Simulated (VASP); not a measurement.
# CuO (C2/c) in VASP: single point with PBE

Aim: the single point of CuO with PBE.

All numbers are computed with VASP 6.6.1; they aren't measurements. Logs are shortened: lines on timing, memory, paths and dates and some standing lists are left out, and cuts for length are marked.

## 1. The cell of the first run

The structure is monoclinic, space group C2/c (No. 15). The conventional cell has a = 4.684 Å, b = 3.423 Å, c = 5.129 Å, α = 90.00°, β = 99.54°, γ = 90.00°. Cu (site symmetry -1) has 4 O at 1.95 to 1.96 Å within 2.6 Å. Within 3.0 Å of O (site symmetry 2) lie 6 Cu at 1.95 to 2.78 Å and 6 O at 2.62 to 2.90 Å.

## 2. Single point, PBE, collinear spin

Input file INCAR:

```
PREC     = Accurate       # precision mode
ENCUT    = 820            # plane-wave cutoff, eV
EDIFF    = 1E-6           # SCF threshold, eV
ISMEAR   = 0              # smearing method
SIGMA    = 0.1            # smearing width, eV
LREAL    = F              # projectors in reciprocal space
LASPH    = T              # aspherical terms in the spheres
NELM     = 200            # most SCF steps
ALGO     = Normal         # electronic algorithm
ISIF     = 2              # what is computed and relaxed
LWAVE    = F              # write WAVECAR
LCHARG   = F              # write CHGCAR
ISPIN    = 2              # spin polarisation
MAGMOM   = 1 1 0 0        # initial moments
LORBIT   = 11             # projections on sites
LMAXMIX  = 4              # l up to which the mixer works
GGA      = PE             # functional
NBANDS   = 37             # bands
GGA_COMPAT= F
```

Input file KPOINTS:

```
Automatic mesh
0
Gamma
  6 6 4
```

Input file POSCAR:

```
CuO
1.0
    2.3418500400     -1.7113000200      0.0000000000
    2.3418500400      1.7113000200      0.0000000000
   -0.8500300000      0.0000000000      5.0578699100
Cu O
2 2
Direct
    0.0000000000      0.5000000000      0.0000000000
    0.5000000000      0.0000000000      0.5000000000
    0.5816000100      0.4183999900      0.2500000000
    0.4183999900      0.5816000100      0.7500000000
```

Potentials or basis: VASP PAW PBE potentials, release 64 (Cu_sv_GW, O).

Command:

```console
$ cat potpaw_PBE.64/Cu_sv_GW/POTCAR potpaw_PBE.64/O/POTCAR > POTCAR
$ mpirun -np 1 vasp_std > vasp.out
```

OUTCAR:

```text
PREC = Accurate
   ENCUT = 820
   EDIFF = 1E-6
   ISMEAR = 0
   LREAL = F
   LASPH = T
   NELM = 200
   ISIF = 2
   ISPIN = 2
   LORBIT = 11
   GGA = PE

 ion  position               nearest neighbor table
   1  0.000  0.500  0.000-   3 1.95   4 1.95   4 1.96   3 1.96
   2  0.500  0.000  0.500-   4 1.95   3 1.95   4 1.96   3 1.96
   3  0.582  0.418  0.250-   2 1.95   1 1.95   2 1.96   1 1.96
   4  0.418  0.582  0.750-   1 1.95   2 1.95   2 1.96   1 1.96

  LATTYP: Found a base centered monoclinic cell.
 ALAT       =     4.6837000800
 B/A-ratio  =     0.7307470550
 C/A-ratio  =     1.0950318866
 COS(beta)  =    -0.1657365943

  Lattice vectors:

 A1 = (   2.3418500400,  -1.7113000200,   0.0000000000)
 A2 = (   2.3418500400,   1.7113000200,   0.0000000000)
 A3 = (  -0.8500300000,   0.0000000000,   5.0578699100)

Analysis of symmetry for initial positions (statically):
=====================================================================
 Subroutine PRICEL returns:
 Original cell was already a primitive cell.

 Routine SETGRP: Setting up the symmetry group for a
 base centered monoclinic supercell.

 Subroutine GETGRP returns: Found  4 space group operations
 (whereof  2 operations were pure point group operations)
 out of a pool of  4 trial point group operations.

The static configuration has the point symmetry S_2 .
 The point group associated with its full space group is C_2h.

Analysis of symmetry for dynamics (positions and initial velocities):
=====================================================================
 Subroutine PRICEL returns:
 Original cell was already a primitive cell.

 Routine SETGRP: Setting up the symmetry group for a
 base centered monoclinic supercell.

 Subroutine GETGRP returns: Found  4 space group operations
 (whereof  2 operations were pure point group operations)
 out of a pool of  4 trial point group operations.

The dynamic configuration has the point symmetry S_2 .
 The point group associated with its full space group is C_2h.

Analysis of structural, dynamic, and magnetic symmetry:
=====================================================================
 Subroutine PRICEL returns:
 Original cell was already a primitive cell.

 Routine SETGRP: Setting up the symmetry group for a
 base centered monoclinic supercell.

 Subroutine GETGRP returns: Found  4 space group operations
 (whereof  2 operations were pure point group operations)
 out of a pool of  4 trial point group operations.

The overall configuration has the point symmetry S_2 .
 The point group associated with its full space group is C_2h.

 Subroutine INISYM returns: Found  4 space group operations
 (whereof  2 operations are pure point group operations),
 and found     1 'primitive' translations

----------------------------------------------------------------------------------------

                                     Primitive cell

  volume of cell :      40.5399

  direct lattice vectors                    reciprocal lattice vectors
     2.341850040 -1.711300020  0.000000000     0.213506412 -0.292175536  0.035882073
     2.341850040  1.711300020  0.000000000     0.213506412  0.292175536  0.035882073
    -0.850030000  0.000000000  5.057869910     0.000000000  0.000000000  0.197711688

  length of vectors
     2.900484333  2.900484333  5.128800935     0.363646882  0.363646882  0.197711688

  position of ions in fractional coordinates (direct lattice)
     0.000000000  0.500000000  0.000000000
     0.500000000  1.000000000  0.500000000
     0.581600010  0.418399990  0.250000000
     0.418399990  0.581600010  0.750000000

  ion indices of the primitive-cell ions
   primitive index   ion index
                 1           1
                 2           2
                 3           3
                 4           4

----------------------------------------------------------------------------------------

 KPOINTS: Automatic mesh

Automatic generation of k-mesh.
 Grid dimensions read from file:
 generate k-points for:    6    6    4

 Generating k-lattice:

  Cartesian coordinates                     Fractional coordinates (reciprocal lattice)
     0.035584402 -0.048695923  0.005980345     0.166666667  0.000000000 -0.000000000
     0.035584402  0.048695923  0.005980345     0.000000000  0.166666667 -0.000000000
     0.000000000  0.000000000  0.049427922     0.000000000  0.000000000  0.250000000

  Length of vectors
     0.060607814  0.060607814  0.049427922

  Shift w.r.t. Gamma in fractional coordinates (k-lattice)
     0.000000000  0.000000000  0.000000000

 Subroutine IBZKPT returns following result:
 ===========================================

 Found     47 irreducible k-points:

 Following reciprocal coordinates:
            Coordinates               Weight
  0.000000  0.000000  0.000000      1.000000
  0.166667  0.000000 -0.000000      4.000000
  0.333333 -0.000000  0.000000      4.000000
  0.500000  0.000000 -0.000000      2.000000
  0.166667  0.166667 -0.000000      2.000000
  0.333333  0.166667  0.000000      4.000000
[... 16 lines left out ...]
 -0.333333  0.166667  0.250000      4.000000
 -0.166667  0.166667  0.250000      4.000000
 [... further k-points ...]
   k-points           NKPTS =     47   k-points in BZ     NKDIM =     47   number of bands    NBANDS=     37
   number of dos      NEDOS =    301   number of ions     NIONS =      4
   total plane-waves  NPLWV =  37632
   dimension x,y,z NGX =    28 NGY =   28 NGZ =   48
   dimension x,y,z NGXF=    56 NGYF=   56 NGZF=   96
   ions per type =               2   2
   NGX,Y,Z   is equivalent  to a cutoff of  16.05, 16.05, 15.56 a.u.
   NGXF,Y,Z  is equivalent  to a cutoff of  32.10, 32.10, 31.12 a.u.
 SYSTEM =  unknown system
   PREC   = accura    normal or accurate (medium, high low for compatibility)
   ISTART =      0    job   : 0-new  1-cont  2-samecut
   ICHARG =      2    charge: 1-file 2-atom 10-const
   ISPIN  =      2    spin polarized calculation?
   LNONCOLLINEAR =      F non collinear calculations
   LSORBIT =      F    spin-orbit coupling
   LASPH  =      T    aspherical Exc in radial PAW
   ENCUT  =  820.0 eV  60.27 Ry    7.76 a.u.   6.77  6.77 11.98*2*pi/ulx,y,z
   NELM   =    200;   NELMIN=  2; NELMDL= -5     # of ELM steps
   EDIFF  = 0.1E-05   stopping-criterion for ELM
   LREAL  =      F    real-space projection
   EDIFFG = 0.1E-04   stopping-criterion for IOM
   NSW    =      0    number of steps for IOM
   IBRION =     -1    ionic relax: 0-MD 1-quasi-New 2-CG
   NFREE  =      0    steps in history (QN), initial steepest desc. (CG)
   ISIF   =      2    stress and relaxation
   ISYM   =      2    0-nonsym 1-usesym 2-fastsym
   POTIM  = 0.5000    time-step for ionic-motion
   TEBEG  =    0.0;   TEEND  =   0.0 temperature during run
   PSTRESS=    0.0 pullay stress
   NELECT =      50.0000    total number of electrons
   NUPDOWN=      -1.0000    fix difference up-down
   EMIN   =  10.00;   EMAX   =-10.00  energy-range for DOS
   EFERMI =   0.00;   METHOD = LEGACY
   ISMEAR =     0;   SIGMA  =   0.10  broadening in eV -4-tet -1-fermi 0-gaus
   EFERMI_NEDOS =   21; number of points for ismear=-14 and -15
   IALGO  =     38    algorithm
   IMIX   =      4    mixing-type and parameters
     AMIX     =   0.40;   BMIX     =  1.00
     AMIX_MAG =   1.60;   BMIX_MAG =  1.00
  volume/ion in A,a.u.               =      10.13        68.39
  Fermi-wavevector in a.u.,A,eV,Ry     =   1.755647  3.317692 41.937189  3.082296
  Thomas-Fermi vector in A             =   2.825352
   LORBIT       =     11    0 simple, 1 ext, 2 COOP (PROOUT), +10 PAW based schemes
   GGA     = PE    functional components
   LHFCALC =     F    Hartree Fock is set to
   AEXX    =    0.0000 exact exchange contribution
   IVDW    =     0    specifies the selected vdW correction
   LEPSILON=     F    determine dielectric tensor
   LRPA    =     F    only Hartree local field effects (RPA)
 spin polarized calculation
 Gauss-broadening in eV      SIGMA  =   0.10
  energy-cutoff  :      820.00
  volume of cell :       40.54
 maximum number of plane-waves:      2180
   NGX = 13   NGY = 13   NGZ = 23

 number of electron      49.9999994 magnetization       0.0007187

 Free energy of the ion-electron system (eV)
  ---------------------------------------------------
  ext. energy  EPLUGINS =         0.00000000
  ---------------------------------------------------
  free energy    TOTEN  =       -19.69375794 eV

  energy without entropy =      -19.68012959  energy(sigma->0) =      -19.68694376

 E-fermi :   5.7534     XC(G=0): -12.2855

 val. band max:        5.7532463557   @ k =  -0.3333   0.0000   0.2500
 cond. band min:       5.7537834503   @ k =  -0.3333   0.0000   0.2500
 fundamental gap:      0.0005370947
 Fermi energy:         5.7533990686

 spin component 1

 k-point     1 :       0.0000    0.0000    0.0000
  band No.  band energies     occupation
      1    -106.8516      1.00000
      2    -106.8511      1.00000
      3     -64.3841      1.00000
      4     -64.3834      1.00000
      5     -64.3469      1.00000
      6     -64.3388      1.00000
[... 29 lines left out ...]
     36      24.3641      0.00000
     37      26.2772      0.00000

 k-point     2 :       0.1667    0.0000   -0.0000
  band No.  band energies     occupation
      1    -106.8515      1.00000
      2    -106.8510      1.00000
      3     -64.3868      1.00000
      4     -64.3838      1.00000
      5     -64.3466      1.00000
      6     -64.3396      1.00000
[... 29 lines left out ...]
     36      24.4457      0.00000
     37      26.8639      0.00000
[... 838 lines left out ...]
     36      26.5629      0.00000
     37      27.3064      0.00000

 k-point    24 :      -0.1667    0.1667    0.2500
  band No.  band energies     occupation
      1    -106.8512      1.00000
      2    -106.8509      1.00000
      3     -64.3874      1.00000
      4     -64.3865      1.00000
      5     -64.3448      1.00000
      6     -64.3416      1.00000
[... 29 lines left out ...]
     36      27.8626      0.00000
     37      28.1869      0.00000

 [... further k-points ...]

 spin component 2

 k-point     1 :       0.0000    0.0000    0.0000
  band No.  band energies     occupation
      1    -106.8513      1.00000
      2    -106.8507      1.00000
      3     -64.3836      1.00000
      4     -64.3830      1.00000
      5     -64.3465      1.00000
      6     -64.3384      1.00000
[... 29 lines left out ...]
     36      24.3641      0.00000
     37      26.2918      0.00000

 k-point     2 :       0.1667    0.0000   -0.0000
  band No.  band energies     occupation
      1    -106.8512      1.00000
      2    -106.8506      1.00000
      3     -64.3864      1.00000
      4     -64.3833      1.00000
      5     -64.3462      1.00000
      6     -64.3392      1.00000
[... 29 lines left out ...]
     36      24.4458      0.00000
     37      26.8750      0.00000
[... 838 lines left out ...]
     36      26.5630      0.00000
     37      27.3093      0.00000

 k-point    24 :      -0.1667    0.1667    0.2500
  band No.  band energies     occupation
      1    -106.8509      1.00000
      2    -106.8506      1.00000
      3     -64.3869      1.00000
      4     -64.3860      1.00000
      5     -64.3444      1.00000
      6     -64.3412      1.00000
[... 29 lines left out ...]
     36      27.8627      0.00000
     37      28.1873      0.00000

 [... further k-points ...]

------------------------ aborting loop because EDIFF is reached ----------------------------------------

  FORCE on cell =-STRESS in cart. coord.  units (eV):
  Direction    XX          YY          ZZ          XY          YZ          ZX
  --------------------------------------------------------------------------------------
  -------------------------------------------------------------------------------------
  Total        1.1837825      1.5456315      1.0176867      0.0000000      0.0000000     -0.2814399
  in kB       46.7842428     61.0848709     40.2199756      0.0000000      0.0000000    -11.1227808
  external PRESSURE =      49.3630298 kB  Pullay stress =       0.0000000 kB

 VOLUME and BASIS-vectors are now :
 -----------------------------------------------------------------------------
  energy-cutoff  :      820.00
  volume of cell :       40.54
      direct lattice vectors                 reciprocal lattice vectors
     2.341850040 -1.711300020  0.000000000     0.213506412 -0.292175536  0.035882073
     2.341850040  1.711300020  0.000000000     0.213506412  0.292175536  0.035882073
    -0.850030000  0.000000000  5.057869910     0.000000000  0.000000000  0.197711688

 POSITION                                       TOTAL-FORCE (eV/Angst)
 -----------------------------------------------------------------------------------
      1.17093      0.85565      0.00000        -0.000000     -0.000000     -0.000000
      0.74591     -0.85565      2.52893        -0.000000     -0.000000     -0.000000
      2.12934     -0.27928      1.26447         0.000000      0.281767     -0.000000
      1.70433      0.27928      3.79340        -0.000000     -0.281767      0.000000
 -----------------------------------------------------------------------------------
    total drift:                               -0.000000      0.000000      0.000000

  FREE ENERGIE OF THE ION-ELECTRON SYSTEM (eV)
  ---------------------------------------------------
  free  energy   TOTEN  =       -19.6937579398 eV

  energy  without entropy=      -19.6801295899  energy(sigma->0) =      -19.68694376

 total charge

# of ion       s       p       d       f       tot
--------------------------------------------------
    1        2.241   6.364   8.864   0.013  17.482
    2        2.241   6.364   8.864   0.013  17.482
    3        1.573   3.388   0.000   0.000   4.961
    4        1.573   3.388   0.000   0.000   4.961
--------------------------------------------------
tot          7.628  19.504  17.727   0.025  44.885

 magnetization (x)

# of ion       s       p       d       f       tot
--------------------------------------------------
    1       -0.000  -0.000   0.000   0.000   0.000
    2       -0.000  -0.000   0.000   0.000   0.000
    3        0.000   0.000   0.000   0.000   0.000
    4        0.000   0.000   0.000   0.000   0.000
--------------------------------------------------
tot          0.000   0.000   0.001   0.000   0.001
```

Wall time 4.7 min (1 thread of Intel Xeon Platinum 8488C (Sapphire Rapids), shared host); peak memory 0.37 GiB.

Results:

```
Free energy                                           : -19.6938 eV
Pressure                                              : 4.9 GPa
Largest force                                         : 0.282 eV/Å
Band gap on the k mesh                                : zero (filled and empty bands overlap)
Net moment                                            : 0.00 μB per cell
Valence electrons inside the program's atomic spheres : Cu 17.48; O 4.96
```

Forces in eV/Å, atoms in the order of the input:
```
Cu   0.000  0.000  0.000
Cu   0.000  0.000  0.000
O    0.000  0.282  0.000
O    0.000 -0.282  0.000
```

Stress tensor (GPa, compression positive):
```
 4.68  0.00 -1.11
 0.00  6.11  0.00
-1.11  0.00  4.02
```

Caveat: the k points lie up to 0.38 Å⁻¹ apart, too coarse for converged energies and pressures of a metal; semilocal functionals often make such compounds metallic where correlation or magnetic order opens a gap, which also shifts bond lengths. With open d or f shells a metallic result of PBE can be an artefact of self-interaction; +U or a hybrid may open a gap.
